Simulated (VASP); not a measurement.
# B17N18 (a cell with a defect) in VASP: a series of runs

The runs below take B17N18 (a cell with a defect) through single point, with PBE.

Program: VASP 6.6.1. These are calculated values, not measurements. Logs are shortened: lines on timing, memory, paths and dates and some standing lists are left out, and cuts for length are marked.

## (1) The cell of the first run

The cell holds a defect, 35 atoms: a = 7.465 Å, b = 7.465 Å, c = 6.495 Å, α = 90.00°, β = 90.00°, γ = 120.00°.

## (2) Single point, PBE

File INCAR:

```
PREC = Accurate
ENCUT = 520
EDIFF = 1E-6
ISMEAR = -1
SIGMA = 0.01
LREAL = Auto
LASPH = T
NELM = 120
ALGO = Normal
ISIF = 2
LWAVE = F
LCHARG = F
GGA = PE
NELECT = 144.0
NBANDS = 94
GGA_COMPAT = F
```

File KPOINTS:

```
Automatic mesh
0
Gamma
  1 1 1
  0.25 0.25 0.25
```

File POSCAR:

```
B17N18
1.0
    7.4650312800      0.0000000000      0.0000000000
   -3.7325156400      6.4649067300      0.0000000000
    0.0000000000      0.0000000000      6.4954828800
B N
17 18
Direct
    0.1506420436      0.3075348312      0.2764299488
    0.1870590801      0.0273793587      0.7123592018
    0.1519624974      0.6429395154      0.2679923929
    0.1828256111      0.3603829254      0.7201863336
    0.1551145284      0.9805624837      0.2919699790
    0.1832598339      0.6927195066      0.7510169898
    0.4478646086      0.3212716110      0.4757510807
    0.5143889380      0.0305452203      0.7078371362
    0.4883435118      0.6387846217      0.2851041307
    0.4910122055      0.9802328579      0.2669946226
    0.5103788877      0.6820127782      0.7121430516
    0.8126279501      0.3031893702      0.2719169664
    0.8450102985      0.0225618104      0.7416378565
    0.8135344463      0.6363049262      0.3013835978
    0.8467192678      0.3646272249      0.7715280130
    0.8192068444      0.9736231724      0.2572122860
    0.8476162138      0.6849357902      0.7698140527
    0.0694365197      0.1347048049      0.7343109185
    0.2549837210      0.2004129455      0.3299816256
    0.0740562447      0.4700988161      0.7625643992
    0.2635474275      0.5318873332      0.2623390796
    0.0753666592      0.8070834148      0.7551757261
    0.2636088621      0.8663578972      0.2697882563
    0.3995739946      0.1298165674      0.6480417357
    0.5991677121      0.1936133114      0.2935872567
    0.3917791402      0.4653801092      0.6572422834
    0.5967943635      0.5338486917      0.3426818362
    0.4054056952      0.8030573706      0.7369850846
    0.5968574120      0.8606073115      0.2500901057
    0.7366277521      0.1372383295      0.7404005351
    0.9299730646      0.1967035339      0.2453348010
    0.7442241486      0.4734481297      0.7991428961
    0.9298662207      0.5298328565      0.2871977395
    0.7347043240      0.7988330251      0.7408374541
    0.9297687666      0.8628713813      0.2733302562
```

Potentials or basis: VASP PAW PBE potentials, release 64 (B, N).

Started as:

```bash
> cat potpaw_PBE.64/B/POTCAR potpaw_PBE.64/N/POTCAR > POTCAR
> mpirun -np 1 vasp_std > vasp.out
```

OUTCAR:

```text
PREC = Accurate
   ENCUT = 520
   EDIFF = 1E-6
   ISMEAR = -1
   LREAL = Auto
   LASPH = T
   NELM = 120
   ISIF = 2
   GGA = PE
   NELECT = 144.0

 ion  position               nearest neighbor table
   1  0.151  0.308  0.276-  19 1.41  31 1.44  21 1.45
   2  0.187  0.027  0.712-  24 1.44  22 1.45  18 1.46
   3  0.152  0.643  0.268-  21 1.44  33 1.44  23 1.44
   4  0.183  0.360  0.720-  26 1.41  20 1.44  18 1.46
   5  0.155  0.981  0.292-  19 1.44  23 1.45  35 1.46
   6  0.183  0.693  0.751-  22 1.44  28 1.44  20 1.44
   7  0.448  0.321  0.476-  19 1.58  27 1.65  24 1.71  26 1.78
   8  0.514  0.031  0.708-  24 1.44  30 1.45  28 1.48
   9  0.488  0.639  0.285-  27 1.43  29 1.45  21 1.46
  10  0.491  0.980  0.267-  25 1.39  29 1.46  23 1.47
  11  0.510  0.682  0.712-  26 1.45  34 1.46  28 1.47
  12  0.813  0.303  0.272-  25 1.39  31 1.46  33 1.47
  13  0.845  0.023  0.742-  30 1.44  34 1.45  18 1.45
[... 9 lines left out ...]
  23  0.264  0.866  0.270-   3 1.44   5 1.45  10 1.47
  24  0.400  0.130  0.648-   2 1.44   8 1.44   7 1.71
  25  0.599  0.194  0.294-  12 1.39  10 1.39
  26  0.392  0.465  0.657-   4 1.41  11 1.45   7 1.78
  27  0.597  0.534  0.343-  14 1.43   9 1.43   7 1.65
  28  0.405  0.803  0.737-   6 1.44  11 1.47   8 1.48
  29  0.597  0.861  0.250-  16 1.44   9 1.45  10 1.46
  30  0.737  0.137  0.740-  13 1.44   8 1.45  15 1.48
  31  0.930  0.197  0.245-   1 1.44  16 1.44  12 1.46
  32  0.744  0.473  0.799-  15 1.38  17 1.38
  33  0.930  0.530  0.287-   3 1.44  14 1.44  12 1.47
  34  0.735  0.799  0.741-  13 1.45  11 1.46  17 1.48
  35  0.930  0.863  0.273-  16 1.43   5 1.46  14 1.48

  LATTYP: Found a hexagonal cell.
 ALAT       =     7.4650312800
 C/A-ratio  =     0.8701213212

  Lattice vectors:

 A1 = (   7.4650312800,   0.0000000000,   0.0000000000)
 A2 = (  -3.7325156400,   6.4649067300,   0.0000000000)
 A3 = (   0.0000000000,   0.0000000000,   6.4954828800)

Analysis of symmetry for initial positions (statically):
=====================================================================
 Subroutine PRICEL returns:
 Original cell was already a primitive cell.

 Routine SETGRP: Setting up the symmetry group for a
 hexagonal supercell.

 Subroutine GETGRP returns: Found  1 space group operations
 (whereof  1 operations were pure point group operations)
 out of a pool of 24 trial point group operations.

The static configuration has the point symmetry C_1 .

[... 159 lines left out ...]
   EDIFF  = 0.1E-05   stopping-criterion for ELM
   LREAL  =      T    real-space projection
   EDIFFG = 0.1E-04   stopping-criterion for IOM
   NSW    =      0    number of steps for IOM
   IBRION =     -1    ionic relax: 0-MD 1-quasi-New 2-CG
   NFREE  =      0    steps in history (QN), initial steepest desc. (CG)
   ISIF   =      2    stress and relaxation
   ISYM   =      2    0-nonsym 1-usesym 2-fastsym
   POTIM  = 0.5000    time-step for ionic-motion
   TEBEG  =    0.0;   TEEND  =   0.0 temperature during run
   PSTRESS=    0.0 pullay stress
   NELECT =     144.0000    total number of electrons
   NUPDOWN=      -1.0000    fix difference up-down
   EMIN   =  10.00;   EMAX   =-10.00  energy-range for DOS
   EFERMI =   0.00;   METHOD = LEGACY
   ISMEAR =    -1;   SIGMA  =   0.01  broadening in eV -4-tet -1-fermi 0-gaus
   EFERMI_NEDOS =   21; number of points for ismear=-14 and -15
   IALGO  =     38    algorithm
   IMIX   =      4    mixing-type and parameters
     AMIX     =   0.40;   BMIX     =  1.00
     AMIX_MAG =   1.60;   BMIX_MAG =  1.00
  volume/ion in A,a.u.               =       8.96        60.44
  Fermi-wavevector in a.u.,A,eV,Ry     =   1.263166  2.387038 21.709310  1.595589
  Thomas-Fermi vector in A             =   2.396537
   LORBIT       =      0    0 simple, 1 ext, 2 COOP (PROOUT), +10 PAW based schemes
   GGA     = PE    functional components
   LHFCALC =     F    Hartree Fock is set to
   AEXX    =    0.0000 exact exchange contribution
   IVDW    =     0    specifies the selected vdW correction
   LEPSILON=     F    determine dielectric tensor
   LRPA    =     F    only Hartree local field effects (RPA)
 non-spin polarized calculation
  energy-cutoff  :      520.00
  volume of cell :      313.48
 maximum number of plane-waves:      8452
   NGX = 27   NGY = 27   NGZ = 25

 number of electron     143.9999995 magnetization

 Free energy of the ion-electron system (eV)
  ---------------------------------------------------
  ext. energy  EPLUGINS =         0.00000000
  ---------------------------------------------------
  free energy    TOTEN  =      -286.75570267 eV

  energy without entropy =     -286.75570267  energy(sigma->0) =     -286.75570267

 E-fermi :   4.0737     XC(G=0): -10.3055

 val. band max:        3.8220094320   @ k =   0.2500   0.5000   0.2500
 cond. band min:       6.3848756544   @ k =   0.5000   0.2500   0.2500
 fundamental gap:      2.5628662224
 Fermi energy:         4.0736796465

 k-point     1 :       0.2500    0.2500    0.2500
  band No.  band energies     occupation
      1     -15.2282      2.00000
      2     -14.8204      2.00000
      3     -14.7169      2.00000
      4     -14.3464      2.00000
      5     -14.3052      2.00000
      6     -13.6728      2.00000
[... 511 lines left out ...]
     83       9.0698      0.00000
     84       9.3591      0.00000
 [bands above 84 left out]

------------------------ aborting loop because EDIFF is reached ----------------------------------------

  FORCE on cell =-STRESS in cart. coord.  units (eV):
  Direction    XX          YY          ZZ          XY          YZ          ZX
  --------------------------------------------------------------------------------------
  -------------------------------------------------------------------------------------
  Total       38.1610648     26.3049694     27.6125371      0.5666089     -0.1576343      0.3273979
  in kB      195.0409165    134.4445018    141.1274703      2.8959341     -0.8056675      1.6733280
  external PRESSURE =     156.8709629 kB  Pullay stress =       0.0000000 kB

 VOLUME and BASIS-vectors are now :
 -----------------------------------------------------------------------------
  energy-cutoff  :      520.00
  volume of cell :      313.48
      direct lattice vectors                 reciprocal lattice vectors
     7.465031280  0.000000000  0.000000000     0.133957912  0.077340636  0.000000000
    -3.732515640  6.464906730  0.000000000     0.000000000  0.154681273  0.000000000
     0.000000000  0.000000000  6.495482880     0.000000000  0.000000000  0.153953142

 POSITION                                       TOTAL-FORCE (eV/Angst)
 -----------------------------------------------------------------------------------
     -0.02333      1.98818      1.79555        -0.133302      0.074019     -0.071912
      1.29421      0.17701      4.62712         0.072965     -0.031308      0.015953
     -1.26538      4.15654      1.74074        -0.192806      0.110006      0.047025
      0.01966      2.32984      4.67796         0.147626     -0.053826     -0.078810
     -2.50203      6.33925      1.89649        -0.150469      0.016406     -0.015099
     -1.21755      4.47837      4.87822         0.101794     -0.020545      0.004740
[... 27 lines left out ...]
      2.50293      5.16438      4.81210        -0.110120      0.008841      0.017462
      3.72007      5.57838      1.77541         0.143655     -0.081205     -0.140747
 -----------------------------------------------------------------------------------
    total drift:                                0.001739     -0.001852     -0.000043

  FREE ENERGIE OF THE ION-ELECTRON SYSTEM (eV)
  ---------------------------------------------------
  free  energy   TOTEN  =      -286.7557026724 eV

  energy  without entropy=     -286.7557026724  energy(sigma->0) =     -286.75570267
```

It took 5.8 min on 1 thread of Intel Xeon 8481C, shared host; peak memory 0.42 GiB.

What came out:

* Free energy: -286.7557 eV
* Largest force: 0.281 eV/Å

Forces in eV/Å, atoms in the order of the input:
```
B   -0.133  0.074 -0.072
B    0.073 -0.031  0.016
B   -0.193  0.110  0.047
B    0.148 -0.054 -0.079
B   -0.150  0.016 -0.015
B    0.102 -0.021  0.005
B   -0.018 -0.024 -0.093
B    0.040 -0.078  0.036
B   -0.096  0.103 -0.046
B   -0.256  0.113  0.026
B    0.218 -0.095 -0.049
B   -0.200  0.128  0.063
B    0.131 -0.013  0.045
B   -0.103  0.104 -0.043
B    0.191  0.005  0.007
B   -0.113  0.080 -0.022
B    0.060 -0.001  0.006
N   -0.083 -0.039  0.023
N    0.125 -0.048  0.095
N   -0.249 -0.021 -0.007
N    0.111 -0.100  0.057
N   -0.041  0.052  0.026
N    0.136 -0.089 -0.014
N   -0.031  0.063  0.011
N    0.110 -0.065 -0.097
N   -0.049  0.077  0.077
N    0.088 -0.059  0.099
N   -0.170  0.119 -0.090
N    0.196 -0.098  0.055
N   -0.100  0.039 -0.037
N    0.184 -0.115  0.055
N   -0.107 -0.021  0.051
N    0.147 -0.041 -0.013
N   -0.110  0.009  0.017
N    0.144 -0.081 -0.141
```

Levels at points of the mesh, in eV from the Fermi level:
```tsv
k point	band 70	band 71	band 72	band 73	band 74	band 75
(0.25, 0.25, 0.25)	-1.29	-1.05	-0.38	2.50	2.60	2.99
```

Caveat: the cell carries a net charge on a neutralising background, which shifts energy and pressure; the cell is charged against a uniform background, so pressure and absolute levels hang on convention.

(Continued in part 2 of 2.)
